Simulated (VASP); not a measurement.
CsB:

```
CELL_PARAMETERS angstrom
3.45799 0.00000 0.00000
0.00000 3.45799 0.00000
0.00000 0.00000 3.45799
ATOMIC_POSITIONS crystal
Cs 0.50000 0.50000 0.50000
B 0.00000 0.00000 0.00000
```

The cell was generated, and may not be a known phase.

* Program: VASP 6.6.1
* Task: relaxation of cell and atoms
* Functional: PBE
* Potentials or basis: VASP PAW PBE potentials, release 64 (Cs_sv, B)
* Cutoff: 500 eV
* k mesh: 6 × 6 × 6
* Occupations: gaussian, width 0.1 eV
* Spin: no spin polarisation

At the start: pressure 14.7 GPa; volume 20.67 Å³/atom.

Task: Where does the relaxation end?

Result: Over 5 steps the energy falls by 362.6 meV/atom and the volume is 32.96 Å³/atom (+59.4 %); space group Pm-3m (No. 221, to 0.1 Å) before and after.

The path:
| step | energy change (eV) | largest force (eV/Å) | pressure (GPa) | volume (Å³) |
| --- | --- | --- | --- | --- |
| 1 | 0.0000 | 0.0000 | 14.73 | 41.35 |
| 2 | -0.6201 | 0.0000 | 3.53 | 53.80 |
| 3 | -0.7083 | 0.0000 | 1.15 | 60.18 |
| 4 | -0.6856 | 0.0000 | -1.28 | 74.42 |
| 5 | -0.7252 | 0.0000 | -0.11 | 65.92 |

Final structure:
```
Cs B
1.0
     4.03969    0.00000    0.00000
     0.00000    4.03969    0.00000
     0.00000    0.00000    4.03969
Cs B
1 1
Direct
  0.50000 0.50000 0.50000
  0.00000 0.00000 0.00000
```

Caveat: the volume moved by over 15 % at a fixed basis, so the end points are rough.

Cost: the PBE cell relaxation behind this (2 atoms in its input) took 35 s of wall time on one MPI rank of Intel Xeon 8481C. Command: `mpirun -np 1 vasp_std > vasp.out`. The host was shared with other jobs.
